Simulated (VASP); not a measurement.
# La (P6_3/mmc) in VASP: a series of runs

La is run at these levels: PBE; tasks: single point.

Everything below comes from runs of VASP 6.6.1. Logs are shortened: lines on timing, memory, paths and dates and some standing lists are left out, and cuts for length are marked.

## (1) The cell of the first run

Symmetry: P6_3/mmc, No. 194, hexagonal system. Conventional cell: a = 3.772 Å, b = 3.772 Å, c = 6.134 Å, α = 90.00°, β = 90.00°, γ = 120.00°. Within 4.9 Å of La (site symmetry -6m2) lie 12 La at 3.76 to 3.77 Å.

## (2) Single point, PBE

INCAR reads:

```
SYSTEM = La
PREC     = Accurate       ! precision mode
ENCUT    = 500            ! plane-wave cutoff, eV
EDIFF    = 1E-6           ! SCF threshold, eV
ISMEAR   = -1             ! smearing method
SIGMA    = 0.05           ! smearing width, eV
LREAL    = .False.        ! projectors in reciprocal space
LASPH    = .True.         ! aspherical terms in the spheres
NELM     = 200            ! most SCF steps
ALGO     = Normal         ! electronic algorithm
ISIF     = 2              ! what is computed and relaxed
LWAVE    = .False.        ! write WAVECAR
LCHARG   = .False.        ! write CHGCAR
GGA      = PE             ! functional
NBANDS   = 18             ! bands
GGA_COMPAT= .False.      
LMAXMIX  = 6              ! l up to which the mixer works
```

KPOINTS reads:

```
Automatic mesh
0
Gamma
  6 6 4
  0 0 0
```

POSCAR reads:

```
La
1.0
    3.7716586111      0.0000000000      0.0000000000
   -1.8858293055      3.2663521716      0.0000000000
    0.0000000000      0.0000000000      6.1344367162
La
2
Direct
    0.3333333333      0.6666666667      0.2500000000
    0.6666666667      0.3333333333      0.7500000000
```

Potentials or basis: VASP PAW PBE potentials, release 64 (La).

Started as:

```console
> cat potpaw_PBE.64/La/POTCAR > POTCAR
> mpirun -np 1 vasp_std > vasp.out
```

OUTCAR:

```text
SYSTEM = La
   PREC = Accurate
   ENCUT = 500
   EDIFF = 1E-6
   ISMEAR = -1
   LREAL = .False.
   LASPH = .True.
   NELM = 200
   ISIF = 2
   GGA = PE

 ion  position               nearest neighbor table
   1  0.333  0.667  0.250-
   2  0.667  0.333  0.750-

  LATTYP: Found a hexagonal cell.
 ALAT       =     3.7716586111
 C/A-ratio  =     1.6264559836

  Lattice vectors:

 A1 = (   3.7716586111,   0.0000000000,   0.0000000000)
 A2 = (  -1.8858293055,   3.2663521716,   0.0000000000)
 A3 = (   0.0000000000,   0.0000000000,   6.1344367162)

Analysis of symmetry for initial positions (statically):
=====================================================================
 Subroutine PRICEL returns:
 Original cell was already a primitive cell.

 Routine SETGRP: Setting up the symmetry group for a
 hexagonal supercell.

 Subroutine GETGRP returns: Found 24 space group operations
 (whereof 12 operations were pure point group operations)
 out of a pool of 24 trial point group operations.

The static configuration has the point symmetry D_3d.
 The point group associated with its full space group is D_6h.

Analysis of symmetry for dynamics (positions and initial velocities):
=====================================================================
 Subroutine PRICEL returns:
 Original cell was already a primitive cell.

 Routine SETGRP: Setting up the symmetry group for a
 hexagonal supercell.

 Subroutine GETGRP returns: Found 24 space group operations
 (whereof 12 operations were pure point group operations)
 out of a pool of 24 trial point group operations.

The dynamic configuration has the point symmetry D_3d.
 The point group associated with its full space group is D_6h.

 Subroutine INISYM returns: Found 24 space group operations
 (whereof 12 operations are pure point group operations),
 and found     1 'primitive' translations

----------------------------------------------------------------------------------------

                                     Primitive cell

  volume of cell :      75.5736

  direct lattice vectors                    reciprocal lattice vectors
     3.771658611  0.000000000  0.000000000     0.265135343  0.153075962  0.000000000
    -1.885829305  3.266352172  0.000000000     0.000000000  0.306151923  0.000000000
     0.000000000  0.000000000  6.134436716     0.000000000  0.000000000  0.163014152

  length of vectors
     3.771658611  3.771658611  6.134436716     0.306151923  0.306151923  0.163014152

  position of ions in fractional coordinates (direct lattice)
     0.333333333  0.666666667  0.250000000
     0.666666667  0.333333333  0.750000000

  ion indices of the primitive-cell ions
   primitive index   ion index
                 1           1
                 2           2

----------------------------------------------------------------------------------------

 KPOINTS: Automatic mesh

Automatic generation of k-mesh.
 Grid dimensions read from file:
 generate k-points for:    6    6    4

 Generating k-lattice:

  Cartesian coordinates                     Fractional coordinates (reciprocal lattice)
     0.044189224  0.025512660  0.000000000     0.166666667  0.000000000  0.000000000
     0.000000000  0.051025321  0.000000000     0.000000000  0.166666667  0.000000000
     0.000000000  0.000000000  0.040753538     0.000000000  0.000000000  0.250000000

  Length of vectors
     0.051025321  0.051025321  0.040753538

  Shift w.r.t. Gamma in fractional coordinates (k-lattice)
     0.000000000  0.000000000  0.000000000

 Subroutine IBZKPT returns following result:
 ===========================================

 Found     21 irreducible k-points:

 Following reciprocal coordinates:
            Coordinates               Weight
  0.000000  0.000000  0.000000      1.000000
  0.166667  0.000000  0.000000      6.000000
  0.333333  0.000000  0.000000      6.000000
  0.500000  0.000000  0.000000      3.000000
  0.166667  0.166667  0.000000      6.000000
  0.333333  0.166667  0.000000     12.000000
[... 13 lines left out ...]
  0.333333  0.166667  0.500000     12.000000
  0.333333  0.333333  0.500000      2.000000
   k-points           NKPTS =     21   k-points in BZ     NKDIM =     21   number of bands    NBANDS=     18
   number of dos      NEDOS =    301   number of ions     NIONS =      2
   total plane-waves  NPLWV =  37632
   dimension x,y,z NGX =    28 NGY =   28 NGZ =   48
   dimension x,y,z NGXF=    56 NGYF=   56 NGZF=   96
   ions per type =               2
   NGX,Y,Z   is equivalent  to a cutoff of  12.34, 12.34, 13.01 a.u.
   NGXF,Y,Z  is equivalent  to a cutoff of  24.68, 24.68, 26.02 a.u.
 SYSTEM =  La
   PREC   = accura    normal or accurate (medium, high low for compatibility)
   ISTART =      0    job   : 0-new  1-cont  2-samecut
   ICHARG =      2    charge: 1-file 2-atom 10-const
   ISPIN  =      1    spin polarized calculation?
   LNONCOLLINEAR =      F non collinear calculations
   LSORBIT =      F    spin-orbit coupling
   LASPH  =      T    aspherical Exc in radial PAW
   ENCUT  =  500.0 eV  36.75 Ry    6.06 a.u.   6.88  6.88 11.18*2*pi/ulx,y,z
   NELM   =    200;   NELMIN=  2; NELMDL= -5     # of ELM steps
   EDIFF  = 0.1E-05   stopping-criterion for ELM
   LREAL  =      F    real-space projection
   EDIFFG = 0.1E-04   stopping-criterion for IOM
   NSW    =      0    number of steps for IOM
   IBRION =     -1    ionic relax: 0-MD 1-quasi-New 2-CG
   NFREE  =      0    steps in history (QN), initial steepest desc. (CG)
   ISIF   =      2    stress and relaxation
   ISYM   =      2    0-nonsym 1-usesym 2-fastsym
   POTIM  = 0.5000    time-step for ionic-motion
   TEBEG  =    0.0;   TEEND  =   0.0 temperature during run
   PSTRESS=    0.0 pullay stress
   NELECT =      22.0000    total number of electrons
   NUPDOWN=      -1.0000    fix difference up-down
   EMIN   =  10.00;   EMAX   =-10.00  energy-range for DOS
   EFERMI =   0.00;   METHOD = LEGACY
   ISMEAR =    -1;   SIGMA  =   0.05  broadening in eV -4-tet -1-fermi 0-gaus
   EFERMI_NEDOS =   21; number of points for ismear=-14 and -15
   IALGO  =     38    algorithm
   IMIX   =      4    mixing-type and parameters
     AMIX     =   0.40;   BMIX     =  1.00
     AMIX_MAG =   1.60;   BMIX_MAG =  1.00
  volume/ion in A,a.u.               =      37.79       255.00
  Fermi-wavevector in a.u.,A,eV,Ry     =   1.084990  2.050334 16.016821  1.177203
  Thomas-Fermi vector in A             =   2.221093
   LORBIT       =      0    0 simple, 1 ext, 2 COOP (PROOUT), +10 PAW based schemes
   GGA     = PE    functional components
   LHFCALC =     F    Hartree Fock is set to
   AEXX    =    0.0000 exact exchange contribution
   IVDW    =     0    specifies the selected vdW correction
   LEPSILON=     F    determine dielectric tensor
   LRPA    =     F    only Hartree local field effects (RPA)
 non-spin polarized calculation
  energy-cutoff  :      500.00
  volume of cell :       75.57
 maximum number of plane-waves:      1932
 NGX is ok and might be reduce to    28

 number of electron      21.9999998 magnetization

 Free energy of the ion-electron system (eV)
  ---------------------------------------------------
  ext. energy  EPLUGINS =         0.00000000
  ---------------------------------------------------
  free energy    TOTEN  =        -9.72089389 eV

  energy without entropy =       -9.68433218  energy(sigma->0) =       -9.70261303

 E-fermi :   7.6565     XC(G=0):  -9.4917

 val. band max:        7.6523314308   @ k =   0.3333   0.1667   0.5000
 cond. band min:       7.7175161578   @ k =   0.1667   0.0000   0.5000
 fundamental gap:      0.0651847270
 Fermi energy:         7.6564735883

 k-point     1 :       0.0000    0.0000    0.0000
  band No.  band energies     occupation
      1     -25.1912      2.00000
      2     -25.0060      2.00000
      3      -9.5299      2.00000
      4      -8.3993      2.00000
      5      -8.3993      2.00000
      6      -8.2280      2.00000
[... 10 lines left out ...]
     17       9.3811      0.00000
     18       9.4341      0.00000

 k-point     2 :       0.1667    0.0000    0.0000
  band No.  band energies     occupation
      1     -25.1512      2.00000
      2     -24.9871      2.00000
      3      -9.4222      2.00000
      4      -8.6674      2.00000
      5      -8.4981      2.00000
      6      -8.4806      2.00000
[... 10 lines left out ...]
     17       9.3787      0.00000
     18       9.4341      0.00000

 k-point     3 :       0.3333    0.0000    0.0000
  band No.  band energies     occupation
      1     -25.0634      2.00000
      2     -24.9557      2.00000
      3      -9.1778      2.00000
      4      -9.1553      2.00000
      5      -8.9804      2.00000
      6      -8.6278      2.00000
[... 10 lines left out ...]
     17       9.4583      0.00000
     18       9.5210      0.00000

 k-point     4 :       0.5000    0.0000    0.0000
  band No.  band energies     occupation
      1     -25.0096      2.00000
      2     -24.9489      2.00000
      3      -9.4195      2.00000
      4      -9.2009      2.00000
      5      -8.9520      2.00000
      6      -8.6966      2.00000
[... 312 lines left out ...]
      4      -9.1449      2.00000
      5      -8.6084      2.00000
      6      -8.6084      2.00000
[... 10 lines left out ...]
     17       9.5464      0.00000
     18       9.5731      0.00000

 k-point    20 :       0.3333    0.1667    0.5000
  band No.  band energies     occupation
      1     -24.9793      2.00000
      2     -24.9793      2.00000
      3      -9.3641      2.00000
      4      -9.3641      2.00000
      5      -8.7635      2.00000
      6      -8.7635      2.00000
[... 10 lines left out ...]
     17       9.5460      0.00000
     18       9.5519      0.00000

 k-point    21 :       0.3333    0.3333    0.5000
  band No.  band energies     occupation
      1     -24.9639      2.00000
      2     -24.9639      2.00000
      3      -9.2749      2.00000
      4      -9.2749      2.00000
      5      -9.0182      2.00000
      6      -9.0182      2.00000
[... 10 lines left out ...]
     17       9.3705      0.00000
     18       9.3705      0.00000

------------------------ aborting loop because EDIFF is reached ----------------------------------------

  FORCE on cell =-STRESS in cart. coord.  units (eV):
  Direction    XX          YY          ZZ          XY          YZ          ZX
  --------------------------------------------------------------------------------------
  -------------------------------------------------------------------------------------
  Total        0.0287181      0.0287181      0.0380553      0.0000000      0.0000000      0.0000000
  in kB        0.6088298      0.6088298      0.8067806      0.0000000      0.0000000      0.0000000
  external PRESSURE =       0.6748134 kB  Pullay stress =       0.0000000 kB

 VOLUME and BASIS-vectors are now :
 -----------------------------------------------------------------------------
  energy-cutoff  :      500.00
  volume of cell :       75.57
      direct lattice vectors                 reciprocal lattice vectors
     3.771658611  0.000000000  0.000000000     0.265135343  0.153075962  0.000000000
    -1.885829305  3.266352172  0.000000000     0.000000000  0.306151923  0.000000000
     0.000000000  0.000000000  6.134436716     0.000000000  0.000000000  0.163014152

 POSITION                                       TOTAL-FORCE (eV/Angst)
 -----------------------------------------------------------------------------------
     -0.00000      2.17757      1.53361         0.000000      0.000000      0.000000
      1.88583      1.08878      4.60083        -0.000000     -0.000000      0.000000
 -----------------------------------------------------------------------------------
    total drift:                                0.000000     -0.000000      0.000000

  FREE ENERGIE OF THE ION-ELECTRON SYSTEM (eV)
  ---------------------------------------------------
  free  energy   TOTEN  =        -9.7208938893 eV

  energy  without entropy=       -9.6843321788  energy(sigma->0) =       -9.70261303
```

Wall time 84 s (1 thread of Intel Xeon 8259CL, shared host); peak memory 0.19 GiB.

What came out:

```
Free energy            : -9.7209 eV
Pressure               : 0.1 GPa
Band gap on the k mesh : zero (bands 11 and 12 overlap by 1.46 eV)
```

Levels at points of the mesh, in eV from the Fermi level:
| k point | band 9 | band 10 | band 11 | band 12 | band 13 | band 14 |
| --- | --- | --- | --- | --- | --- | --- |
| (0.00, 0.00, 0.00) | -3.14 | -1.69 | 1.12 | 1.36 | 1.36 | 1.56 |
| (0.50, 0.00, 0.00) | -1.51 | -1.12 | -1.08 | 1.18 | 1.29 | 1.29 |
| (0.00, 0.00, 0.50) | -1.85 | -1.85 | 0.61 | 0.61 | 1.42 | 1.42 |
| (0.50, 0.00, 0.50) | -1.60 | -1.60 | -0.34 | -0.34 | 1.57 | 1.57 |

Caveat: spin-orbit coupling is left out, which moves the levels of the heavy elements.

## (3) Single point, PBE

This run uses another cell than the first one, of 37.22 Å³/atom.

INCAR reads:

```
ALGO     = Normal         # electronic algorithm
EDIFF    = 1E-6           # SCF threshold, eV
ENCUT    = 500            # plane-wave cutoff, eV
GGA      = PE             # functional
GGA_COMPAT= F            
ISIF     = 2              # what is computed and relaxed
ISMEAR   = -1             # smearing method
LASPH    = T              # aspherical terms in the spheres
LCHARG   = F              # write CHGCAR
LMAXMIX  = 6              # l up to which the mixer works
LREAL    = F              # projectors in reciprocal space
LWAVE    = F              # write WAVECAR
NBANDS   = 18             # bands
NELM     = 200            # most SCF steps
PREC     = Accurate       # precision mode
SIGMA    = 0.05           # smearing width, eV
```

KPOINTS reads:

```
k-points
0
Gamma
  6 6 4
```

POSCAR reads:

```
La
1.0
    3.7527052328      0.0000000000      0.0000000000
   -1.8763526164      3.2499380646      0.0000000000
    0.0000000000      0.0000000000      6.1036098808
La
2
Direct
    0.3333333333      0.6666666667      0.2500000000
    0.6666666667      0.3333333333      0.7500000000
```

Potentials or basis: VASP PAW PBE potentials, release 64 (La).

Started as:

```console
> cat potpaw_PBE.64/La/POTCAR > POTCAR
> mpirun -np 1 vasp_std > vasp.out
```

Wall time 76 s (1 thread of Intel Xeon 8259CL, shared host); peak memory 0.19 GiB.

Results (log left out):

```
Free energy            : -9.7189 eV
Pressure               : 0.5 GPa
Band gap on the k mesh : zero (bands 11 and 12 overlap by 1.48 eV)
```

Levels at points of the mesh, in eV from the Fermi level:
| k point | band 9 | band 10 | band 11 | band 12 | band 13 | band 14 |
| --- | --- | --- | --- | --- | --- | --- |
| (0.00, 0.00, 0.00) | -3.13 | -1.70 | 1.13 | 1.38 | 1.38 | 1.59 |
| (0.50, 0.00, 0.00) | -1.55 | -1.12 | -1.11 | 1.23 | 1.30 | 1.32 |
| (0.00, 0.00, 0.50) | -1.83 | -1.83 | 0.63 | 0.63 | 1.43 | 1.43 |
| (0.50, 0.00, 0.50) | -1.62 | -1.62 | -0.35 | -0.35 | 1.61 | 1.61 |

Caveat: spin-orbit coupling is left out, which moves the levels of the heavy elements.

The gap in the log of VASP goes by the Fermi energy; the results here count the filled bands.